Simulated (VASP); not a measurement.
Input of a VASP 6.6.1 run:

Contents of INCAR:

```
SYSTEM = AcC2
ALGO = Normal
EDIFF = 1E-6
EDIFFG = -0.01
ENCUT = 600
GGA = PE
IBRION = 2
ISIF = 4
ISMEAR = 0
LASPH = .TRUE.
LCHARG = .FALSE.
LREAL = .FALSE.
LWAVE = .FALSE.
NELM = 100
NSW = 60
PREC = Accurate
SIGMA = 0.05
```

Contents of KPOINTS:

```
k-points
0
G
  12 12 12
  0 0 0
```

File POSCAR:

```
AcC2
1.0
   -2.0486810294      2.0486810294      3.3994035191
    2.0486810294     -2.0486810294      3.3994035191
    2.0486810294      2.0486810294     -3.3994035191
Ac C
1 2
Direct
    0.0000000000      0.0000000000      0.0000000000
    0.4047586269      0.4047586269      0.0000000000
    0.5952413731      0.5952413731      0.0000000000
```

Potentials or basis: VASP PAW PBE potentials, release 64 (Ac, C).

The run is started by

```console
$ cat potpaw_PBE.64/Ac/POTCAR potpaw_PBE.64/C/POTCAR > POTCAR
$ mpirun -np 1 vasp_std > vasp.out
```

**Question.** Predict the band gap on the k mesh.

**Answer.** Zero (an odd number of electrons rules out a gap without spin polarisation).

Final structure:
```cif
data_structure
_symmetry_space_group_name_H-M 'P 1'
_symmetry_Int_Tables_number 1
_cell_length_a 4.4660
_cell_length_b 4.4660
_cell_length_c 4.4660
_cell_angle_alpha 125.379
_cell_angle_beta 125.379
_cell_angle_gamma 80.911
_cell_volume 57.07
loop_
_atom_site_label
_atom_site_type_symbol
_atom_site_fract_x
_atom_site_fract_y
_atom_site_fract_z
_atom_site_occupancy
Ac1 Ac 0.00000 0.00000 0.00000 1
C1 C 0.40451 0.40451 0.00000 1
C2 C 0.59549 0.59549 0.00000 1
```

Caveat: spin-orbit coupling is left out, which moves the levels of the heavy elements; an odd number of electrons without spin polarisation forces a metal; a magnetic or distorted state may lie lower.

Cost: the PBE cell relaxation behind this (3 atoms in its input) took 9.4 min of wall time on one MPI rank of AMD EPYC 7R43 (Zen 3). The host was shared with other jobs, which can slow a run.
